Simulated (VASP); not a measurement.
# AsP in VASP: single point with r2SCAN

Aim: the single point of AsP with r2SCAN.

Program: VASP 6.6.1. These are calculated values, not measurements. Logs are shortened: lines on timing, memory, paths and dates and some standing lists are left out, and cuts for length are marked.

### 1 The cell of the first run

The cell holds a slab with vacuum, 2 atoms: a = 3.433 Å, b = 3.433 Å, c = 26.283 Å, α = 90.00°, β = 90.00°, γ = 120.00°.

### 2 Single point, r2SCAN

POSCAR reads:

```
AsP
1.0
    3.4334971633      0.0000000000      0.0000000000
   -1.7167485816      2.9734957673      0.0000000000
    0.0000000000      0.0000000000     26.2827734898
P As
1 1
Direct
    0.3333333333      0.6666666667      0.3223085358
    0.6666666667      0.3333333333      0.3717349125
```

INCAR.step1 reads:

```
  PREC = Accurate
  ENCUT = 440
  ISMEAR = -1
  SIGMA = 0.02
  LREAL = False
  LASPH = True
  NELM = 120
  LDIPOL = True
  IDIPOL = 3
  DIPOL = 0.5 0.5 0.347
  NBANDS = 12
  GGA = PE
  ALGO = Normal
  EDIFF = 1E-5
  LWAVE = True
  LCHARG = False
  GGA_COMPAT = False
  NELMDL = -8
```

INCAR.step2 reads:

```
  PREC = Accurate
  ENCUT = 440
  EDIFF = 1E-6
  ISMEAR = -1
  SIGMA = 0.02
  LREAL = False
  LASPH = True
  NELM = 120
  ALGO = Normal
  ISIF = 2
  LWAVE = False
  LCHARG = False
  LDIPOL = True
  IDIPOL = 3
  DIPOL = 0.5 0.5 0.347
  METAGGA = R2SCAN
  LMIXTAU = True
  NBANDS = 12
  ISTART = 1
  GGA_COMPAT = False
```

KPOINTS reads:

```
Automatic mesh
0
Gamma
  12 12 1
```

Potentials or basis: VASP PAW PBE potentials, release 64 (P, As).

Command:

```sh
cat potpaw_PBE.64/P/POTCAR potpaw_PBE.64/As/POTCAR > POTCAR
cp INCAR.step1 INCAR
mpirun -np 1 vasp_std > vasp.out
cp INCAR.step2 INCAR
mpirun -np 1 vasp_std > vasp.out
```

OUTCAR:

```text
PREC = Accurate
   ENCUT = 440
   EDIFF = 1E-6
   ISMEAR = -1
   LREAL = False
   LASPH = True
   NELM = 120
   ISIF = 2
   METAGGA = R2SCAN
   ISTART = 1

 ion  position               nearest neighbor table
   1  0.333  0.667  0.322-   2 2.37   2 2.37   2 2.37
   2  0.667  0.333  0.372-   1 2.37   1 2.37   1 2.37

  LATTYP: Found a hexagonal cell.
 ALAT       =     3.4334971633
 C/A-ratio  =     7.6548114764

  Lattice vectors:

 A1 = (   3.4334971633,   0.0000000000,   0.0000000000)
 A2 = (  -1.7167485816,   2.9734957673,   0.0000000000)
 A3 = (   0.0000000000,   0.0000000000,  26.2827734898)

Analysis of symmetry for initial positions (statically):
=====================================================================
 Subroutine PRICEL returns:
 Original cell was already a primitive cell.

 Routine SETGRP: Setting up the symmetry group for a
 hexagonal supercell.

 Subroutine GETGRP returns: Found  6 space group operations
 (whereof  6 operations were pure point group operations)
 out of a pool of 24 trial point group operations.

The static configuration has the point symmetry C_3v.

Analysis of symmetry for dynamics (positions and initial velocities):
=====================================================================
 Subroutine PRICEL returns:
 Original cell was already a primitive cell.

 Routine SETGRP: Setting up the symmetry group for a
 hexagonal supercell.

 Subroutine GETGRP returns: Found  6 space group operations
 (whereof  6 operations were pure point group operations)
 out of a pool of 24 trial point group operations.

The dynamic configuration has the point symmetry C_3v.

 Subroutine INISYM returns: Found  6 space group operations
 (whereof  6 operations are pure point group operations),
 and found     1 'primitive' translations

----------------------------------------------------------------------------------------

                                     Primitive cell

  volume of cell :     268.3337

  direct lattice vectors                    reciprocal lattice vectors
     3.433497163  0.000000000  0.000000000     0.291248238  0.168152249  0.000000000
    -1.716748582  2.973495767  0.000000000     0.000000000  0.336304498  0.000000000
     0.000000000  0.000000000 26.282773490     0.000000000  0.000000000  0.038047735

  length of vectors
     3.433497163  3.433497163 26.282773490     0.336304498  0.336304498  0.038047735

  position of ions in fractional coordinates (direct lattice)
     0.333333333  0.666666667  0.322308536
     0.666666667  0.333333333  0.371734913

  ion indices of the primitive-cell ions
[... 85 lines left out ...]
   EFERMI_NEDOS =   21; number of points for ismear=-14 and -15
   IALGO  =     38    algorithm
   IMIX   =      4    mixing-type and parameters
     AMIX     =   0.40;   BMIX     =  1.00
     AMIX_MAG =   1.60;   BMIX_MAG =  1.00
  volume/ion in A,a.u.               =     134.17       905.40
  Fermi-wavevector in a.u.,A,eV,Ry     =   0.546827  1.033353  4.068407  0.299020
  Thomas-Fermi vector in A             =   1.576808
   LORBIT       =      0    0 simple, 1 ext, 2 COOP (PROOUT), +10 PAW based schemes
   METAGGA = R2SCAN    functional components
   LHFCALC =     F    Hartree Fock is set to
   AEXX    =    0.0000 exact exchange contribution
   IVDW    =     0    specifies the selected vdW correction
   LEPSILON=     F    determine dielectric tensor
   LRPA    =     F    only Hartree local field effects (RPA)
 non-spin polarized calculation
  energy-cutoff  :      440.00
  volume of cell :      268.33
 maximum number of plane-waves:      5652
 NGX is ok and might be reduce to    24
   NGX = 11   NGY = 11   NGZ = 89

 number of electron       9.9999997 magnetization

 dipolmoment           0.000000      0.000000     -0.026877 electrons x Angstroem

 Free energy of the ion-electron system (eV)
  ---------------------------------------------------
  ext. energy  EPLUGINS =         0.00000000
  ---------------------------------------------------
  free energy    TOTEN  =       -23.52586348 eV

  energy without entropy =      -23.52586348  energy(sigma->0) =      -23.52586348

 E-fermi :  -4.0680     XC(G=0):  -1.9347

 val. band max:       -4.5655328332   @ k =   0.0000   0.0000   0.0000
 cond. band min:      -2.3447608701   @ k =   0.3333  -0.0000   0.0000
 fundamental gap:      2.2207719631
 Fermi energy:        -4.0679718788

 k-point     1 :       0.0000    0.0000    0.0000
  band No.  band energies     occupation
      1     -18.9351      2.00000
      2     -11.3069      2.00000
      3      -4.8455      2.00000
      4      -4.5655      2.00000
      5      -4.5655      2.00000
      6      -1.2050      0.00000
      7      -0.4390      0.00000
      8      -0.4390      0.00000
      9       1.2323      0.00000
     10       1.6309      0.00000
     11       1.9584      0.00000
     12       2.2146      0.00000
[... 256 lines left out ...]
 k-point    19 :       0.3333    0.3333    0.0000
  band No.  band energies     occupation
      1     -14.9190      2.00000
      2     -14.3928      2.00000
      3      -9.5067      2.00000
      4      -6.3945      2.00000
      5      -6.3161      2.00000
      6      -2.0063      0.00000
      7       1.0675      0.00000
      8       1.1765      0.00000
      9       4.5358      0.00000
     10       5.3016      0.00000
     11       5.9269      0.00000
     12       6.0100      0.00000

------------------------ aborting loop because EDIFF is reached ----------------------------------------

 vacuum level on the upper side and lower side of the slab       (xc-potential included)        -0.257         0.215

  FORCE on cell =-STRESS in cart. coord.  units (eV):
  Direction    XX          YY          ZZ          XY          YZ          ZX
  --------------------------------------------------------------------------------------
  -------------------------------------------------------------------------------------
  Total       -0.0387791     -0.0387791     -0.0209335     -0.0000000      0.0000000      0.0000000
  in kB       -0.2315438     -0.2315438     -0.1249907     -0.0000000      0.0000000      0.0000000
  external PRESSURE =      -0.1960261 kB  Pullay stress =       0.0000000 kB

 VOLUME and BASIS-vectors are now :
 -----------------------------------------------------------------------------
  energy-cutoff  :      440.00
  volume of cell :      268.33
      direct lattice vectors                 reciprocal lattice vectors
     3.433497163  0.000000000  0.000000000     0.291248238  0.168152249  0.000000000
    -1.716748582  2.973495767  0.000000000     0.000000000  0.336304498  0.000000000
     0.000000000  0.000000000 26.282773490     0.000000000  0.000000000  0.038047735

 POSITION                                       TOTAL-FORCE (eV/Angst)
 -----------------------------------------------------------------------------------
     -0.00000      1.98233      8.47116        -0.000000      0.000000      0.009245
      1.71675      0.99117      9.77022         0.000000     -0.000000     -0.009245
 -----------------------------------------------------------------------------------
    total drift:                                0.000001     -0.000001      0.000029

  FREE ENERGIE OF THE ION-ELECTRON SYSTEM (eV)
  ---------------------------------------------------
  free  energy   TOTEN  =       -23.5258634809 eV

  energy  without entropy=      -23.5258634809  energy(sigma->0) =      -23.52586348

 vacuum level on the upper side and lower side of the slab         1.343         1.826
```

OSZICAR.step1:

```text
N       E                     dE             d eps       ncg     rms          rms(c)
DAV:   1     0.611855689081E+02    0.61186E+02   -0.26627E+03   456   0.475E+02
DAV:   2    -0.394190804866E+01   -0.65127E+02   -0.58549E+02   748   0.881E+01
DAV:   3    -0.994271215515E+01   -0.60008E+01   -0.59801E+01   676   0.365E+01
DAV:   4    -0.100404091875E+02   -0.97697E-01   -0.97661E-01   656   0.539E+00
DAV:   5    -0.100408889142E+02   -0.47973E-03   -0.47971E-03   660   0.403E-01
DAV:   6    -0.100408976460E+02   -0.87318E-05   -0.87318E-05   668   0.513E-02
DAV:   7    -0.100408977380E+02   -0.91957E-07   -0.91972E-07   672   0.463E-03
DAV:   8    -0.100408977405E+02   -0.25573E-08   -0.25381E-08   460   0.770E-04    0.501E+00
DAV:   9    -0.995743667279E+01    0.83461E-01   -0.30478E-01   564   0.194E+00    0.299E+00
DAV:  10    -0.993436128849E+01    0.23075E-01   -0.11740E-01   576   0.165E+00    0.461E-01
DAV:  11    -0.993308957459E+01    0.12717E-02   -0.19800E-02   544   0.665E-01    0.168E-01
DAV:  12    -0.993300726607E+01    0.82309E-04   -0.15867E-03   672   0.207E-01    0.791E-02
DAV:  13    -0.993300670162E+01    0.56445E-06   -0.45653E-04   604   0.956E-02    0.269E-02
DAV:  14    -0.993300644218E+01    0.25945E-06   -0.53609E-05   620   0.314E-02
   1 F= -.99330064E+01 E0= -.99330064E+01  d E =-.163283E-11
```

It took 3.6 min on 1 thread of Intel Xeon 8481C, shared host; peak memory 0.37 GiB.

Results:

| Property | Result |
| --- | --- |
| Free energy | -23.5259 eV |
| Largest force | 0.009 eV/Å |
| Band gap on the k mesh | 2.22 eV (least direct gap 2.49 eV) |

Forces in eV/Å, atoms in the order of the input:
```
P    0.000  0.000  0.009
As   0.000  0.000 -0.009
```

Levels at points of the mesh, in eV from the valence-band top:
| k point | band 1 | band 2 | band 3 | band 4 | band 5 | band 6 | band 7 | band 8 | band 9 | band 10 |
| --- | --- | --- | --- | --- | --- | --- | --- | --- | --- | --- |
| (0.00, 0.00, 0.00) | -14.37 | -6.74 | -0.28 | 0.00 | 0.00 | 3.36 | 4.13 | 4.13 | 5.80 | 6.20 |
| (0.50, 0.00, 0.00) | -11.45 | -9.21 | -3.27 | -2.12 | -1.33 | 2.46 | 3.88 | 5.46 | 7.12 | 9.89 |

Caveat: the PAW data sets were made with another functional, which shifts forces and pressure a little.
